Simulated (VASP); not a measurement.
# Sc (I4/mmm) in VASP: single point with PBE

Aim: the single point of Sc with PBE.

All numbers are computed with VASP 6.6.1; they aren't measurements. Logs are shortened: lines on timing, memory, paths and dates and some standing lists are left out, and cuts for length are marked.

### Step 1. The cell of the first run

The typed cell holds 1 atom: a = 3.266 Å, b = 3.266 Å, c = 3.267 Å, α = 59.99°, β = 59.99°, γ = 60.02°.

This isn't the form of Sc at room conditions, which is hcp.

### Step 2. Single point, PBE

INCAR

```
SYSTEM = Sc
ALGO = Normal
EDIFF = 1E-6
ENCUT = 520
GGA = PE
ISIF = 2
ISMEAR = 0
LASPH = .True.
LCHARG = .False.
LREAL = .False.
LWAVE = .False.
NBANDS = 12
NELM = 80
PREC = Accurate
SIGMA = 0.1
```

KPOINTS

```
k-points
0
Gamma
  14 14 14
  0 0 0
```

POSCAR

```
Sc
1.0
    3.2655855394      0.0568939477      0.0129854516
    1.5824911482      2.8570948727      0.0182859646
    1.6070791458      0.9609612507      2.6773939097
Sc
1
Direct
    0.0000000000      0.0000000000      0.0000000000
```

Potentials or basis: VASP PAW PBE potentials, release 64 (Sc_sv).

Launch:

```bash
cat potpaw_PBE.64/Sc_sv/POTCAR > POTCAR
mpirun -np 1 vasp_std > vasp.out
```

OUTCAR:

```text
SYSTEM = Sc
   EDIFF = 1E-6
   ENCUT = 520
   GGA = PE
   ISIF = 2
   ISMEAR = 0
   LASPH = .True.
   LREAL = .False.
   NELM = 80
   PREC = Accurate

 ion  position               nearest neighbor table
   1  0.000  0.000  0.000-

  LATTYP: Found a base centered monoclinic cell.
 ALAT       =     5.6565145024
 B/A-ratio  =     0.5775823075
 C/A-ratio  =     0.8162970356
 COS(beta)  =    -0.8163204340

  Lattice vectors:

 A1 = (  -1.5824911482,  -2.8570948727,  -0.0182859646)
 A2 = (  -3.2655855394,  -0.0568939477,  -0.0129854516)
 A3 = (   3.2409975418,   1.9530275697,  -2.6461224935)

Analysis of symmetry for initial positions (statically):
=====================================================================
 Subroutine PRICEL returns:
 Original cell was already a primitive cell.

 Routine SETGRP: Setting up the symmetry group for a
 base centered monoclinic supercell.

 Subroutine GETGRP returns: Found  4 space group operations
 (whereof  4 operations were pure point group operations)
 out of a pool of  4 trial point group operations.

The static configuration has the point symmetry C_2h.

Analysis of symmetry for dynamics (positions and initial velocities):
=====================================================================
 Subroutine PRICEL returns:
 Original cell was already a primitive cell.

 Routine SETGRP: Setting up the symmetry group for a
 base centered monoclinic supercell.

 Subroutine GETGRP returns: Found  4 space group operations
 (whereof  4 operations were pure point group operations)
 out of a pool of  4 trial point group operations.

The dynamic configuration has the point symmetry C_2h.

 Subroutine INISYM returns: Found  4 space group operations
 (whereof  4 operations are pure point group operations),
 and found     1 'primitive' translations

----------------------------------------------------------------------------------------

                                     Primitive cell

  volume of cell :      24.6437

  direct lattice vectors                    reciprocal lattice vectors
     3.265585539  0.056893948  0.012985452     0.309693917 -0.170736107 -0.124610671
     1.582491148  2.857094873  0.018285965    -0.005674843  0.353940316 -0.123628804
     1.607079146  0.960961251  2.677393910    -0.001463268 -0.001589252  0.374946247

  length of vectors
     3.266106927  3.266129777  3.267198808     0.374951943  0.374953373  0.374952470

  position of ions in fractional coordinates (direct lattice)
     0.000000000  0.000000000  0.000000000

  ion indices of the primitive-cell ions
   primitive index   ion index
                 1           1

----------------------------------------------------------------------------------------

 KPOINTS: k-points

Automatic generation of k-mesh.
 Grid dimensions read from file:
 generate k-points for:   14   14   14

 Generating k-lattice:

  Cartesian coordinates                     Fractional coordinates (reciprocal lattice)
     0.022120994 -0.012195436 -0.008900762     0.071428571 -0.000000000 -0.000000000
    -0.000405346  0.025281451 -0.008830629     0.000000000  0.071428571  0.000000000
    -0.000104519 -0.000113518  0.026781875     0.000000000  0.000000000  0.071428571

  Length of vectors
     0.026782282  0.026782384  0.026782319

  Shift w.r.t. Gamma in fractional coordinates (k-lattice)
     0.000000000  0.000000000  0.000000000

 Subroutine IBZKPT returns following result:
 ===========================================

 Found    744 irreducible k-points:

 Following reciprocal coordinates:
            Coordinates               Weight
  0.000000  0.000000  0.000000      1.000000
  0.071429  0.000000  0.000000      4.000000
  0.142857  0.000000 -0.000000      4.000000
  0.214286  0.000000  0.000000      4.000000
  0.285714  0.000000  0.000000      4.000000
  0.357143  0.000000  0.000000      4.000000
[... 16 lines left out ...]
  0.214286  0.142857 -0.000000      4.000000
  0.285714  0.142857  0.000000      4.000000
 [... further k-points ...]
   k-points           NKPTS =    744   k-points in BZ     NKDIM =    744   number of bands    NBANDS=     12
   number of dos      NEDOS =    301   number of ions     NIONS =      1
   total plane-waves  NPLWV =  13824
   dimension x,y,z NGX =    24 NGY =   24 NGZ =   24
   dimension x,y,z NGXF=    48 NGYF=   48 NGZF=   48
   ions per type =               1
   NGX,Y,Z   is equivalent  to a cutoff of  12.22, 12.22, 12.21 a.u.
   NGXF,Y,Z  is equivalent  to a cutoff of  24.43, 24.43, 24.42 a.u.
 SYSTEM =  Sc
   PREC   = accura    normal or accurate (medium, high low for compatibility)
   ISTART =      0    job   : 0-new  1-cont  2-samecut
   ICHARG =      2    charge: 1-file 2-atom 10-const
   ISPIN  =      1    spin polarized calculation?
   LNONCOLLINEAR =      F non collinear calculations
   LSORBIT =      F    spin-orbit coupling
   LASPH  =      T    aspherical Exc in radial PAW
   ENCUT  =  520.0 eV  38.22 Ry    6.18 a.u.   6.07  6.07  6.07*2*pi/ulx,y,z
   NELM   =     80;   NELMIN=  2; NELMDL= -5     # of ELM steps
   EDIFF  = 0.1E-05   stopping-criterion for ELM
   LREAL  =      F    real-space projection
[... 7 lines left out ...]
   TEBEG  =    0.0;   TEEND  =   0.0 temperature during run
   PSTRESS=    0.0 pullay stress
   NELECT =      11.0000    total number of electrons
   NUPDOWN=      -1.0000    fix difference up-down
   EMIN   =  10.00;   EMAX   =-10.00  energy-range for DOS
   EFERMI =   0.00;   METHOD = LEGACY
   ISMEAR =     0;   SIGMA  =   0.10  broadening in eV -4-tet -1-fermi 0-gaus
   EFERMI_NEDOS =   21; number of points for ismear=-14 and -15
   IALGO  =     38    algorithm
   IMIX   =      4    mixing-type and parameters
     AMIX     =   0.40;   BMIX     =  1.00
     AMIX_MAG =   1.60;   BMIX_MAG =  1.00
  volume/ion in A,a.u.               =      24.64       166.30
  Fermi-wavevector in a.u.,A,eV,Ry     =   1.251134  2.364301 21.297700  1.565337
  Thomas-Fermi vector in A             =   2.385096
   LORBIT       =      0    0 simple, 1 ext, 2 COOP (PROOUT), +10 PAW based schemes
   GGA     = PE    functional components
   LHFCALC =     F    Hartree Fock is set to
   AEXX    =    0.0000 exact exchange contribution
   IVDW    =     0    specifies the selected vdW correction
   LEPSILON=     F    determine dielectric tensor
   LRPA    =     F    only Hartree local field effects (RPA)
 non-spin polarized calculation
 Gauss-broadening in eV      SIGMA  =   0.10
  energy-cutoff  :      520.00
  volume of cell :       24.64
 maximum number of plane-waves:       675
   NGX = 13   NGY = 13   NGZ = 13

 number of electron      10.9999993 magnetization

 Free energy of the ion-electron system (eV)
  ---------------------------------------------------
  ext. energy  EPLUGINS =         0.00000000
  ---------------------------------------------------
  free energy    TOTEN  =        -6.20641954 eV

  energy without entropy =       -6.19734881  energy(sigma->0) =       -6.20188417

 E-fermi :   3.7406     XC(G=0):  -9.8759

 val. band max:        3.7395455048   @ k =  -0.0714   0.0714   0.5000
 cond. band min:       3.7667306740   @ k =  -0.2143  -0.4286   0.2143
 fundamental gap:      0.0271851692
 Fermi energy:         3.7405608937

 k-point     1 :       0.0000    0.0000    0.0000
  band No.  band energies     occupation
      1     -45.6945      2.00000
      2     -24.1113      2.00000
      3     -24.1112      2.00000
      4     -24.1111      2.00000
      5      -1.4495      2.00000
      6       5.3207      0.00000
      7       5.3211      0.00000
      8       5.3251      0.00000
      9       6.6961      0.00000
     10       6.7009      0.00000
     11      16.2449      0.00000
     12      19.6383      0.00000

 k-point     2 :       0.0714    0.0000    0.0000
  band No.  band energies     occupation
      1     -45.6916      2.00000
      2     -24.1313      2.00000
      3     -24.1138      2.00000
      4     -24.1137      2.00000
      5      -1.3202      2.00000
      6       5.2262      0.00000
      7       5.3686      0.00000
      8       5.3716      0.00000
      9       6.6627      0.00000
     10       6.6673      0.00000
     11      16.3567      0.00000
     12      18.6012      0.00000

 k-point     3 :       0.1429    0.0000   -0.0000
  band No.  band energies     occupation
      1     -45.6835      2.00000
      2     -24.1873      2.00000
      3     -24.1211      2.00000
      4     -24.1210      2.00000
      5      -0.9432      2.00000
      6       4.9730      0.00000
      7       5.4783      0.00000
      8       5.4816      0.00000
      9       6.6054      0.00000
     10       6.6093      0.00000
     11      16.2926      0.00000
     12      17.2303      0.00000
[... 286 lines left out ...]
 k-point    23 :       0.2143    0.1429   -0.0000
  band No.  band energies     occupation
      1     -45.6709      2.00000
      2     -24.2372      2.00000
      3     -24.1511      2.00000
      4     -24.1479      2.00000
      5      -0.3449      2.00000
      6       4.5524      0.00000
      7       5.6613      0.00000
      8       5.7638      0.00000
      9       6.0949      0.00000
     10       6.9363      0.00000
     11      16.2678      0.00000
     12      17.1236      0.00000

 k-point    24 :       0.2857    0.1429    0.0000
  band No.  band energies     occupation
      1     -45.6594      2.00000
      2     -24.3086      2.00000
      3     -24.1642      2.00000
      4     -24.1600      2.00000
      5       0.2747      2.00000
      6       4.2811      0.00000
      7       5.3986      0.00000
      8       5.8194      0.00000
      9       6.4113      0.00000
     10       7.1040      0.00000
     11      14.6187      0.00000
     12      16.9080      0.00000

 [... further k-points ...]

------------------------ aborting loop because EDIFF is reached ----------------------------------------

  FORCE on cell =-STRESS in cart. coord.  units (eV):
  Direction    XX          YY          ZZ          XY          YZ          ZX
  --------------------------------------------------------------------------------------
  -------------------------------------------------------------------------------------
  Total        0.0036939      0.0029438      0.0034296      0.0007112     -0.0007966     -0.0013160
  in kB        0.2401546      0.1913852      0.2229693      0.0462409     -0.0517882     -0.0855576
  external PRESSURE =       0.2181697 kB  Pullay stress =       0.0000000 kB

 VOLUME and BASIS-vectors are now :
 -----------------------------------------------------------------------------
  energy-cutoff  :      520.00
  volume of cell :       24.64
      direct lattice vectors                 reciprocal lattice vectors
     3.265585539  0.056893948  0.012985452     0.309693917 -0.170736107 -0.124610671
     1.582491148  2.857094873  0.018285965    -0.005674843  0.353940316 -0.123628804
     1.607079146  0.960961251  2.677393910    -0.001463268 -0.001589252  0.374946247

 POSITION                                       TOTAL-FORCE (eV/Angst)
 -----------------------------------------------------------------------------------
      0.00000      0.00000      0.00000         0.000000     -0.000000      0.000000
 -----------------------------------------------------------------------------------
    total drift:                                0.000000     -0.000000     -0.000000

  FREE ENERGIE OF THE ION-ELECTRON SYSTEM (eV)
  ---------------------------------------------------
  free  energy   TOTEN  =        -6.2064195357 eV

  energy  without entropy=       -6.1973488123  energy(sigma->0) =       -6.20188417
```

It took 3.6 min on 1 thread of AMD EPYC 7R43 (Zen 3), shared host; peak memory 0.28 GiB.

What came out:

- Free energy: -6.2064 eV
- Pressure: 0.0 GPa
- Band gap on the k mesh: zero (an odd number of electrons rules out a gap without spin polarisation)

The gap in the log of VASP goes by the Fermi energy; the results here count the filled bands.